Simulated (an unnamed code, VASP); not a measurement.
One calculation of Mg2Cl, two programs

The input INCAR:

```
SYSTEM = Mg2Cl
PREC = Accurate ; ENCUT = 520
EDIFF = 1E-7 ; ISMEAR = 0
SIGMA = 0.1 ; LREAL = .False.
LASPH = .True. ; NELM = 60
ALGO = Normal ; ISIF = 2
LWAVE = .False. ; LCHARG = .False.
GGA = PE ; NBANDS = 12
```

Contents of KPOINTS:

```
Automatic mesh
0
Gamma
  8 8 8
  0 0 0
```

Contents of POSCAR:

```
Mg2Cl
1.0
   -1.7101305675      1.7101305675      6.0914135717
    1.7101305675     -1.7101305675      6.0914135717
    1.7101305675      1.7101305675     -6.0914135717
Mg Cl
2 1
Direct
    0.3650000000      0.3650000000      0.0000000000
    0.6350000000      0.6350000000      0.0000000000
    0.0000000000      0.0000000000      0.0000000000
```

Input for the unnamed code:

```yaml
crystal:
  lattice:
    - [-1.7101305675, 1.7101305675, 6.0914135717]
    - [1.7101305675, -1.7101305675, 6.0914135717]
    - [1.7101305675, 1.7101305675, -6.0914135717]
  atoms:
    - { symbol: Mg, position: [0.365, 0.365, 0.0] }
    - { symbol: Mg, position: [0.635, 0.635, 0.0] }
    - { symbol: Cl, position: [0.0, 0.0, 0.0] }
basis:
  ecutwfc: 420
kpoints:
  mp_grid: { grid: [8, 8, 8] }
hamiltonian:
  xc: pbe
scf:
  occupations: { method: gaussian, width: 0.1 }
  lower_state_search: "off"
output:
  forces: true
  stress: true
  eigenvalues: true
```

Alike in both runs: task single point; functional PBE; k mesh 8 × 8 × 8; occupations gaussian, width 0.1 eV; no spin polarisation.

```csv
,VASP,unnamed code
version,VASP 6.6.1,unnamed code
potentials or method,"VASP PAW PBE potentials, release 64 (Mg, Cl)","scalar-relativistic, plane waves, PAW"
plane-wave cutoff (eV),520,420
valence electrons in the cell,11,27
```

|  | VASP | unnamed code | unnamed code less VASP |
| --- | --- | --- | --- |
| gap on the k mesh at the Fermi level (eV) | none | none | - |
| pressure (GPa) | -0.2 | -0.1 | +0.07 |
| traceless stress, the component that is largest in VASP (GPa) | -1.48 | -1.47 | +0.015 |
| rms of the force components (eV/Å) | 0.568 | 0.570 | +0.0023 |

Atom by atom the forces differ by 0.002 eV/Å (rms over components). A gap of «none» marks a metal or a gap that the smearing closes. The functional is the same, so the differences come from potentials, cutoffs and numerics. VASP's potentials hold 11 valence electrons a cell and the unnamed code's 27, so a difference there can come from the potentials and not from the codes.

Run times:

|  | unnamed code | VASP |
| --- | --- | --- |
| wall time | 4.3 s | not given |
| run on | 1 thread | 1 core |
| processor | Arm Neoverse V1 | Intel Xeon 6975P-C (Granite Rapids) |
| launch command | `dft run input.yaml --threads 1 --pin off --max-ram 2560MiB --backend cpu --events-out ev --progress --plain --runs-dir out` | `mpirun -np 1 vasp_std > vasp.out` |

Each time is that of a single run on a host shared with other jobs, which can slow it. A time includes anything else that the run computed. The unnamed code was a development build.
